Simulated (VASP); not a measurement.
# BaMgSbF (P4/nmm) in VASP: single point with PBE

Aim: the single point of BaMgSbF with PBE.

Program: VASP 6.6.1. These are calculated values, not measurements. Logs are shortened: lines on timing, memory, paths and dates and some standing lists are left out, and cuts for length are marked.

### Step 1. The cell of the first run

The structure is tetragonal, space group P4/nmm (No. 129). The conventional cell has a = 4.573 Å, b = 4.573 Å, c = 9.818 Å, α = 90.00°, β = 90.00°, γ = 90.00°. Within 3.5 Å of Ba (site symmetry 4mm) lie 4 F at 2.67 Å. Sb (site symmetry 4mm) has 4 Mg at 2.86 Å and 4 Ba at 3.71 Å and 4 F at 3.93 Å within 4.0 Å. Mg (site symmetry -4m2) has 4 Sb at 2.86 Å and 4 Mg at 3.23 Å within 3.8 Å. Within 3.5 Å of F (site symmetry -4m2) lie 4 Ba at 2.67 Å and 4 F at 3.23 Å.

### Step 2. Single point, PBE

Input file INCAR:

```
ALGO = Normal
EDIFF = 1E-6
ENCUT = 600
GGA = PE
GGA_COMPAT = False
ISIF = 2
ISMEAR = 0
LASPH = True
LCHARG = False
LREAL = False
LWAVE = False
NBANDS = 34
NELM = 120
PREC = Accurate
SIGMA = 0.1
```

Input file KPOINTS:

```
k-points
0
Gamma
  4 4 2
```

Input file POSCAR:

```
BaMgSbF
1.0
    4.5733000000      0.0000000000      0.0000000000
    0.0000000000      4.5733000000      0.0000000000
    0.0000000000      0.0000000000      9.8184000000
Ba Sb Mg F
2 2 2 2
Direct
    0.5000000000      0.0000000000      0.1404600000
    0.0000000000      0.5000000000      0.8595400000
    0.5000000000      0.0000000000      0.6750100000
    0.0000000000      0.5000000000      0.3249900000
    0.5000000000      0.5000000000      0.5000000000
    0.0000000000      0.0000000000      0.5000000000
    0.5000000000      0.5000000000      0.0000000000
    0.0000000000      0.0000000000      0.0000000000
```

Potentials or basis: VASP PAW PBE potentials, release 64 (Ba_sv, Sb, Mg, F).

Run with:

```bash
$ cat potpaw_PBE.64/Ba_sv/POTCAR potpaw_PBE.64/Sb/POTCAR potpaw_PBE.64/Mg/POTCAR potpaw_PBE.64/F/POTCAR > POTCAR
$ mpirun -np 1 vasp_std > vasp.out
```

OUTCAR:

```text
EDIFF = 1E-6
   ENCUT = 600
   GGA = PE
   ISIF = 2
   ISMEAR = 0
   LASPH = True
   LREAL = False
   NELM = 120
   PREC = Accurate

 ion  position               nearest neighbor table
   1  0.500  0.000  0.140-   7 2.67   8 2.67   7 2.67   8 2.67   4 3.71   4 3.71   4 3.71   4 3.71
                             2 4.25   2 4.25   2 4.25   2 4.25
   2  0.000  0.500  0.860-   7 2.67   8 2.67   8 2.67   7 2.67   3 3.71   3 3.71   3 3.71   3 3.71
                             1 4.25   1 4.25   1 4.25   1 4.25
   3  0.500  0.000  0.675-   5 2.86   6 2.86   5 2.86   6 2.86   2 3.71   2 3.71   2 3.71   2 3.71

   4  0.000  0.500  0.325-   5 2.86   6 2.86   6 2.86   5 2.86   1 3.71   1 3.71   1 3.71   1 3.71

   5  0.500  0.500  0.500-   3 2.86   4 2.86   3 2.86   4 2.86   6 3.23   6 3.23   6 3.23   6 3.23

   6  0.000  0.000  0.500-   3 2.86   4 2.86   4 2.86   3 2.86   5 3.23   5 3.23   5 3.23   5 3.23

   7  0.500  0.500  0.000-   1 2.67   2 2.67   1 2.67   2 2.67
   8  0.000  0.000  0.000-   1 2.67   2 2.67   2 2.67   1 2.67

  LATTYP: Found a simple tetragonal cell.
 ALAT       =     4.5733000000
 C/A-ratio  =     2.1468961144

  Lattice vectors:

 A1 = (   4.5733000000,   0.0000000000,   0.0000000000)
 A2 = (   0.0000000000,   4.5733000000,   0.0000000000)
 A3 = (   0.0000000000,   0.0000000000,   9.8184000000)

Analysis of symmetry for initial positions (statically):
=====================================================================
 Subroutine PRICEL returns:
 Original cell was already a primitive cell.

 Routine SETGRP: Setting up the symmetry group for a
 simple tetragonal supercell.

 Subroutine GETGRP returns: Found 16 space group operations
 (whereof  8 operations were pure point group operations)
 out of a pool of 16 trial point group operations.

The static configuration has the point symmetry D_2d.
 The point group associated with its full space group is D_4h.

Analysis of symmetry for dynamics (positions and initial velocities):
=====================================================================
 Subroutine PRICEL returns:
 Original cell was already a primitive cell.

 Routine SETGRP: Setting up the symmetry group for a
 simple tetragonal supercell.

 Subroutine GETGRP returns: Found 16 space group operations
 (whereof  8 operations were pure point group operations)
 out of a pool of 16 trial point group operations.

The dynamic configuration has the point symmetry D_2d.
 The point group associated with its full space group is D_4h.

 Subroutine INISYM returns: Found 16 space group operations
 (whereof  8 operations are pure point group operations),
 and found     1 'primitive' translations

----------------------------------------------------------------------------------------

                                     Primitive cell

  volume of cell :     205.3526

  direct lattice vectors                    reciprocal lattice vectors
     4.573300000  0.000000000  0.000000000     0.218660486  0.000000000  0.000000000
     0.000000000  4.573300000  0.000000000     0.000000000  0.218660486  0.000000000
     0.000000000  0.000000000  9.818400000     0.000000000  0.000000000  0.101849589

  length of vectors
     4.573300000  4.573300000  9.818400000     0.218660486  0.218660486  0.101849589

  position of ions in fractional coordinates (direct lattice)
     0.500000000  0.000000000  0.140460000
     0.000000000  0.500000000  0.859540000
     0.500000000  0.000000000  0.675010000
     0.000000000  0.500000000  0.324990000
     0.500000000  0.500000000  0.500000000
     0.000000000  0.000000000  0.500000000
     0.500000000  0.500000000  0.000000000
     0.000000000  0.000000000  0.000000000

  ion indices of the primitive-cell ions
   primitive index   ion index
                 1           1
                 2           2
                 3           3
                 4           4
                 5           5
                 6           6
                 7           7
                 8           8

----------------------------------------------------------------------------------------

 KPOINTS: k-points

Automatic generation of k-mesh.
 Grid dimensions read from file:
 generate k-points for:    4    4    2

 Generating k-lattice:

  Cartesian coordinates                     Fractional coordinates (reciprocal lattice)
     0.054665121  0.000000000  0.000000000     0.250000000  0.000000000  0.000000000
     0.000000000  0.054665121  0.000000000     0.000000000  0.250000000  0.000000000
     0.000000000  0.000000000  0.050924794     0.000000000  0.000000000  0.500000000

  Length of vectors
     0.054665121  0.054665121  0.050924794

  Shift w.r.t. Gamma in fractional coordinates (k-lattice)
     0.000000000  0.000000000  0.000000000

 Subroutine IBZKPT returns following result:
 ===========================================

 Found     12 irreducible k-points:

 Following reciprocal coordinates:
            Coordinates               Weight
  0.000000  0.000000  0.000000      1.000000
  0.250000  0.000000  0.000000      4.000000
  0.500000  0.000000  0.000000      2.000000
  0.250000  0.250000  0.000000      4.000000
  0.500000  0.250000  0.000000      4.000000
  0.500000  0.500000  0.000000      1.000000
  0.000000  0.000000  0.500000      1.000000
  0.250000  0.000000  0.500000      4.000000
  0.500000  0.000000  0.500000      2.000000
  0.250000  0.250000  0.500000      4.000000
  0.500000  0.250000  0.500000      4.000000
  0.500000  0.500000  0.500000      1.000000
   k-points           NKPTS =     12   k-points in BZ     NKDIM =     12   number of bands    NBANDS=     34
   number of dos      NEDOS =    301   number of ions     NIONS =      8
   total plane-waves  NPLWV = 128000
   dimension x,y,z NGX =    40 NGY =   40 NGZ =   80
   dimension x,y,z NGXF=    80 NGYF=   80 NGZF=  160
   ions per type =               2   2   2   2
   NGX,Y,Z   is equivalent  to a cutoff of  14.54, 14.54, 13.55 a.u.
   NGXF,Y,Z  is equivalent  to a cutoff of  29.08, 29.08, 27.09 a.u.
 SYSTEM =  unknown system
   PREC   = accura    normal or accurate (medium, high low for compatibility)
   ISTART =      0    job   : 0-new  1-cont  2-samecut
   ICHARG =      2    charge: 1-file 2-atom 10-const
   ISPIN  =      1    spin polarized calculation?
   LNONCOLLINEAR =      F non collinear calculations
   LSORBIT =      F    spin-orbit coupling
   LASPH  =      T    aspherical Exc in radial PAW
   ENCUT  =  600.0 eV  44.10 Ry    6.64 a.u.   9.13  9.13 19.61*2*pi/ulx,y,z
   NELM   =    120;   NELMIN=  2; NELMDL= -5     # of ELM steps
   EDIFF  = 0.1E-05   stopping-criterion for ELM
   LREAL  =      F    real-space projection
   EDIFFG = 0.1E-04   stopping-criterion for IOM
   NSW    =      0    number of steps for IOM
   IBRION =     -1    ionic relax: 0-MD 1-quasi-New 2-CG
   NFREE  =      0    steps in history (QN), initial steepest desc. (CG)
   ISIF   =      2    stress and relaxation
   ISYM   =      2    0-nonsym 1-usesym 2-fastsym
   POTIM  = 0.5000    time-step for ionic-motion
   TEBEG  =    0.0;   TEEND  =   0.0 temperature during run
   PSTRESS=    0.0 pullay stress
   NELECT =      48.0000    total number of electrons
   NUPDOWN=      -1.0000    fix difference up-down
   EMIN   =  10.00;   EMAX   =-10.00  energy-range for DOS
   EFERMI =   0.00;   METHOD = LEGACY
   ISMEAR =     0;   SIGMA  =   0.10  broadening in eV -4-tet -1-fermi 0-gaus
   EFERMI_NEDOS =   21; number of points for ismear=-14 and -15
   IALGO  =     38    algorithm
   IMIX   =      4    mixing-type and parameters
     AMIX     =   0.40;   BMIX     =  1.00
     AMIX_MAG =   1.60;   BMIX_MAG =  1.00
  volume/ion in A,a.u.               =      25.67       173.22
  Fermi-wavevector in a.u.,A,eV,Ry     =   1.008452  1.905698 13.836789  1.016975
  Thomas-Fermi vector in A             =   2.141320
   LORBIT       =      0    0 simple, 1 ext, 2 COOP (PROOUT), +10 PAW based schemes
   GGA     = PE    functional components
   LHFCALC =     F    Hartree Fock is set to
   AEXX    =    0.0000 exact exchange contribution
   IVDW    =     0    specifies the selected vdW correction
   LEPSILON=     F    determine dielectric tensor
   LRPA    =     F    only Hartree local field effects (RPA)
 non-spin polarized calculation
 Gauss-broadening in eV      SIGMA  =   0.10
  energy-cutoff  :      600.00
  volume of cell :      205.35
 maximum number of plane-waves:      6880
 NGX is ok and might be reduce to    40

 number of electron      47.9999992 magnetization

 Free energy of the ion-electron system (eV)
  ---------------------------------------------------
  ext. energy  EPLUGINS =         0.00000000
  ---------------------------------------------------
  free energy    TOTEN  =       -34.23195593 eV

  energy without entropy =      -34.23195593  energy(sigma->0) =      -34.23195593

 E-fermi :   3.9667     XC(G=0):  -8.9397

 val. band max:        3.4928772126   @ k =   0.0000   0.0000   0.0000
 cond. band min:       4.6734897745   @ k =   0.0000   0.0000   0.0000
 fundamental gap:      1.1806125620
 Fermi energy:         3.9667081536

 k-point     1 :       0.0000    0.0000    0.0000
  band No.  band energies     occupation
      1     -24.1994      2.00000
      2     -24.0342      2.00000
      3     -20.0865      2.00000
      4     -20.0726      2.00000
      5      -9.4299      2.00000
      6      -9.4299      2.00000
[... 26 lines left out ...]
     33       8.2931      0.00000
     34       8.5740      0.00000

 k-point     2 :       0.2500    0.0000    0.0000
  band No.  band energies     occupation
      1     -24.1572      2.00000
      2     -24.0392      2.00000
      3     -20.1202      2.00000
      4     -20.1084      2.00000
      5      -9.4929      2.00000
      6      -9.3761      2.00000
[... 26 lines left out ...]
     33       7.9306      0.00000
     34       8.2959      0.00000

 k-point     3 :       0.5000    0.0000    0.0000
  band No.  band energies     occupation
      1     -24.0794      2.00000
      2     -24.0794      2.00000
      3     -20.1493      2.00000
      4     -20.1493      2.00000
      5      -9.3745      2.00000
      6      -9.3745      2.00000
[... 26 lines left out ...]
     33       8.3681      0.00000
     34       8.3681      0.00000

 k-point     4 :       0.2500    0.2500    0.0000
  band No.  band energies     occupation
      1     -24.1214      2.00000
      2     -24.0370      2.00000
      3     -20.1541      2.00000
      4     -20.1444      2.00000
      5      -9.5530      2.00000
      6      -9.3876      2.00000
[... 26 lines left out ...]
     33       8.4092      0.00000
     34       8.4641      0.00000

 k-point     5 :       0.5000    0.2500    0.0000
  band No.  band energies     occupation
      1     -24.0600      2.00000
      2     -24.0600      2.00000
      3     -20.1845      2.00000
      4     -20.1845      2.00000
      5      -9.4606      2.00000
      6      -9.4606      2.00000
[... 177 lines left out ...]
 k-point    10 :       0.2500    0.2500    0.5000
  band No.  band energies     occupation
      1     -24.1214      2.00000
      2     -24.0370      2.00000
      3     -20.1541      2.00000
      4     -20.1444      2.00000
      5      -9.5570      2.00000
      6      -9.3829      2.00000
[... 26 lines left out ...]
     33       8.1090      0.00000
     34       8.1401      0.00000

 k-point    11 :       0.5000    0.2500    0.5000
  band No.  band energies     occupation
      1     -24.0600      2.00000
      2     -24.0600      2.00000
      3     -20.1845      2.00000
      4     -20.1845      2.00000
      5      -9.4621      2.00000
      6      -9.4621      2.00000
[... 26 lines left out ...]
     33       8.7225      0.00000
     34       8.7226      0.00000

 k-point    12 :       0.5000    0.5000    0.5000
  band No.  band energies     occupation
      1     -24.0402      2.00000
      2     -24.0402      2.00000
      3     -20.2200      2.00000
      4     -20.2200      2.00000
      5      -9.4347      2.00000
      6      -9.4347      2.00000
[... 26 lines left out ...]
     33       9.7255      0.00000
     34       9.7263      0.00000

------------------------ aborting loop because EDIFF is reached ----------------------------------------

  FORCE on cell =-STRESS in cart. coord.  units (eV):
  Direction    XX          YY          ZZ          XY          YZ          ZX
  --------------------------------------------------------------------------------------
  -------------------------------------------------------------------------------------
  Total        2.7857971      2.7857971      2.3525496      0.0000000      0.0000000     -0.0000000
  in kB       21.7350159     21.7350159     18.3547837      0.0000000      0.0000000     -0.0000000
  external PRESSURE =      20.6082718 kB  Pullay stress =       0.0000000 kB

 VOLUME and BASIS-vectors are now :
 -----------------------------------------------------------------------------
  energy-cutoff  :      600.00
  volume of cell :      205.35
      direct lattice vectors                 reciprocal lattice vectors
     4.573300000  0.000000000  0.000000000     0.218660486  0.000000000  0.000000000
     0.000000000  4.573300000  0.000000000     0.000000000  0.218660486  0.000000000
     0.000000000  0.000000000  9.818400000     0.000000000  0.000000000  0.101849589

 POSITION                                       TOTAL-FORCE (eV/Angst)
 -----------------------------------------------------------------------------------
      2.28665      0.00000      1.37909        -0.000000      0.000000      0.225179
      0.00000      2.28665      8.43931        -0.000000     -0.000000     -0.225179
      2.28665      0.00000      6.62752         0.000000     -0.000000      0.186061
      0.00000      2.28665      3.19088        -0.000000     -0.000000     -0.186061
      2.28665      2.28665      4.90920        -0.000000     -0.000000      0.000000
      0.00000      0.00000      4.90920        -0.000000      0.000000      0.000000
      2.28665      2.28665      0.00000         0.000000     -0.000000      0.000000
      0.00000      0.00000      0.00000        -0.000000      0.000000      0.000000
 -----------------------------------------------------------------------------------
    total drift:                                0.000000      0.000000     -0.000000

  FREE ENERGIE OF THE ION-ELECTRON SYSTEM (eV)
  ---------------------------------------------------
  free  energy   TOTEN  =       -34.2319559302 eV

  energy  without entropy=      -34.2319559302  energy(sigma->0) =      -34.23195593
```

Run time: 2.2 min. Hardware: 1 thread of Intel Xeon (Emerald Rapids), shared host; peak memory 0.42 GiB.

Results:

| Item | Value |
| --- | --- |
| Free energy | -34.2320 eV |
| Pressure | 2.1 GPa |
| Largest force | 0.225 eV/Å |
| Band gap on the k mesh | 1.18 eV |

Forces on the atoms (eV/Å):
```
Ba   0.000  0.000  0.225
Ba   0.000  0.000 -0.225
Sb   0.000  0.000  0.186
Sb   0.000  0.000 -0.186
Mg   0.000  0.000  0.000
Mg   0.000  0.000  0.000
F    0.000  0.000  0.000
F    0.000  0.000  0.000
```

Levels at points of the mesh, in eV from the valence-band top:
```tsv
k point	band 20	band 21	band 22	band 23	band 24	band 25	band 26	band 27	band 28	band 29
(0.00, 0.00, 0.00)	-1.18	-1.18	-0.55	0.00	0.00	1.18	1.60	2.35	2.88	4.09
(0.50, 0.00, 0.00)	-3.31	-0.98	-0.98	-0.44	-0.44	2.49	2.49	2.68	2.68	3.39
(0.50, 0.50, 0.00)	-3.36	-1.84	-1.84	-1.67	-1.67	1.59	1.59	2.79	2.79	5.14
(0.00, 0.00, 0.50)	-1.17	-1.17	-0.95	-0.01	-0.01	1.46	1.84	2.31	3.10	3.33
(0.50, 0.00, 0.50)	-3.35	-0.88	-0.88	-0.43	-0.43	2.63	2.63	2.84	2.84	3.50
(0.50, 0.50, 0.50)	-3.36	-1.84	-1.84	-1.69	-1.69	1.98	1.98	2.81	2.81	4.07
```

Caveat: spin-orbit coupling is left out, which moves the levels of the heavy elements. A k mesh can miss the band edges.
